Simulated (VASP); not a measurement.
Crystal: Be3AgRh4.

```xyz
8
Lattice="3.3331 0.0000 0.0000 -1.6665 2.8865 0.0000 0.0000 0.0000 9.6012" Properties=species:S:1:pos:R:3 pbc="T T T"
Be    1.6665    0.9622    4.8006
Be    0.0000    1.9243    2.3800
Be    0.0000    1.9243    7.2212
Ag    1.6665    0.9622    0.0000
Rh    0.0000    0.0000    1.1042
Rh    0.0000    0.0000    6.0070
Rh    0.0000    0.0000    3.5941
Rh    0.0000    0.0000    8.4970
```

The cell was generated, and may not be a known phase.

- Program: VASP 6.6.1
- Task: relaxation of cell and atoms
- Functional: PBE
- Potentials or basis: VASP PAW PBE potentials, release 64 (Be, Ag, Rh_pv)
- Cutoff: 600 eV
- k mesh: 6 × 6 × 2
- Occupations: gaussian, width 0.2 eV
- Spin: no spin polarisation

At the start: pressure 72.2 GPa; volume 11.55 Å³/atom.

Task: Where does the relaxation end?

Result: Over 27 steps the energy falls by 1572.6 meV/atom and the volume is 12.41 Å³/atom (+7.5 %); space group P-6m2 (No. 187, to 0.1 Å) before and after.

The path:
```
step  energy change (eV)  largest force (eV/Å)  pressure (GPa)  volume (Å³)
   1              0.0000               12.8165           72.16        92.37
   2             -1.2782                1.2226          -18.01       180.19
   3             -6.8966                1.9309           -6.49       123.77
   4             -6.9750                1.9198           -4.59       121.44
   5             -7.0244                1.8884           -1.00       117.75
   6             -7.7762                0.8194           -4.98       117.56
   7             -8.7413                2.6446           -7.72       115.86
   8             -7.1599               12.3037           11.51       107.77
   9             -8.5715                5.0181           -5.07       114.57
  10             -8.8611                4.8580           -5.64       114.02
  11             -9.6556                4.4311           -6.41       112.01
  12            -10.5279                4.2465           -1.59       106.46
  13            -10.5367                4.3183           -0.07       105.49
  14            -10.8994                3.6387           -2.23       105.63
  15            -11.6604                2.0859           -7.06       106.05
  16            -12.0883                0.5941          -10.93       106.77
  17            -12.3320                0.8360            0.65        99.14
  18            -12.3399                0.7131           -1.33       100.21
  19            -12.4134                0.5151           -0.74        99.80
  20            -12.5214                0.6411            1.83        98.51
  21            -12.5606                0.3186           -1.11       100.00
  22            -12.5612                0.2777           -1.49       100.21
  23            -12.5724                0.1312            0.28        99.23
  24            -12.5724                0.1294            0.21        99.26
  25            -12.5757                0.1124            0.08        99.34
  26            -12.5790                0.1051           -0.19        99.50
  27            -12.5805                0.0503            0.31        99.27
```

Final structure:
```yaml
crystal:
  lattice:
    - [2.76908, 0.00000, 0.00000]
    - [-1.38454, 2.39809, 0.00000]
    - [0.00000, 0.00000, 14.94941]
  atoms:
    - { symbol: Be, position: [0.66667, 0.33333, 0.50000] }
    - { symbol: Be, position: [0.33333, 0.66667, 0.27139] }
    - { symbol: Be, position: [0.33333, 0.66667, 0.72861] }
    - { symbol: Ag, position: [0.66667, 0.33333, 0.00000] }
    - { symbol: Rh, position: [0.00000, 0.00000, 0.16158] }
    - { symbol: Rh, position: [0.00000, 0.00000, 0.61403] }
    - { symbol: Rh, position: [0.00000, 0.00000, 0.38597] }
    - { symbol: Rh, position: [0.00000, 0.00000, 0.83842] }
```

Caveat: the k points lie up to 0.44 Å⁻¹ apart in the final cell, too coarse for converged energies and pressures of a metal; a cell axis changed by over 15 % at a fixed basis, so the end point is rough; the relaxation stopped at a loose force limit of 0.08 eV/Å, so its end isn't a converged minimum.

Run time: the PBE cell relaxation behind this (8 atoms in its input) needed 27 min of wall time on one MPI rank of AMD EPYC 7R13 (Zen 3). Command: `mpirun -np 1 vasp_std > vasp.out`. The host was shared, so the time is rough.
